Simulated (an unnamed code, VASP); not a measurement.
One calculation of NaF, two programs

```
CELL_PARAMETERS angstrom
3.28394 0.00000 0.00000
-1.64197 2.84397 0.00000
0.00000 0.00000 22.42105
ATOMIC_POSITIONS crystal
Na 0.00000 0.00000 0.00000
Na 0.33333 0.66667 0.12500
Na 0.66667 0.33333 0.25000
Na 0.33333 0.66667 0.37500
Na 0.00000 0.00000 0.50000
Na 0.33333 0.66667 0.62500
Na 0.66667 0.33333 0.75000
Na 0.33333 0.66667 0.87500
F 0.66667 0.33333 0.06391
F 0.00000 0.00000 0.18609
F 0.00000 0.00000 0.31391
F 0.66667 0.33333 0.43609
F 0.66667 0.33333 0.56391
F 0.00000 0.00000 0.68609
F 0.00000 0.00000 0.81391
F 0.66667 0.33333 0.93609
```

Alike in both runs: functional PBE; k mesh 9 × 9 × 2; occupations gaussian, width 0.02 eV; no spin polarisation.

The unnamed code relaxed the structure, and its values are those at the end. VASP's run is a single point on that final structure, the one shown.

|  | VASP | unnamed code |
| --- | --- | --- |
| version | VASP 6.6.1 | unnamed code |
| potentials or method | VASP PAW PBE potentials, release 64 (Na_pv, F) | scalar-relativistic, plane waves, PAW |
| plane-wave cutoff (eV) | 520 | 420 |
| valence electrons in the cell | 112 | 128 |

|  | VASP | unnamed code | unnamed code less VASP |
| --- | --- | --- | --- |
| gap on the k mesh at the Fermi level (eV) | 5.78 | 5.80 | +0.015 |
| least direct gap on the mesh (eV) | 5.79 | 5.80 | +0.016 |
| pressure (GPa) | -0.1 | 0.0 | +0.14 |

VASP's potentials hold 112 valence electrons a cell and the unnamed code's 128, so a difference there can come from the potentials and not from the codes.

Cost of the runs:

- unnamed code: 140 s of wall time on 1 thread of an Arm Neoverse V2, started by `dft run input.yaml --threads 1 --pin off --max-ram 2560MiB --backend cpu --events-out ev --progress --plain --runs-dir out`.

Each run was timed once on a host shared with other jobs, which can slow it. The unnamed code's time covers its whole relaxation, of 7 steps. The unnamed code was a development build. These times show the scale of the cost.
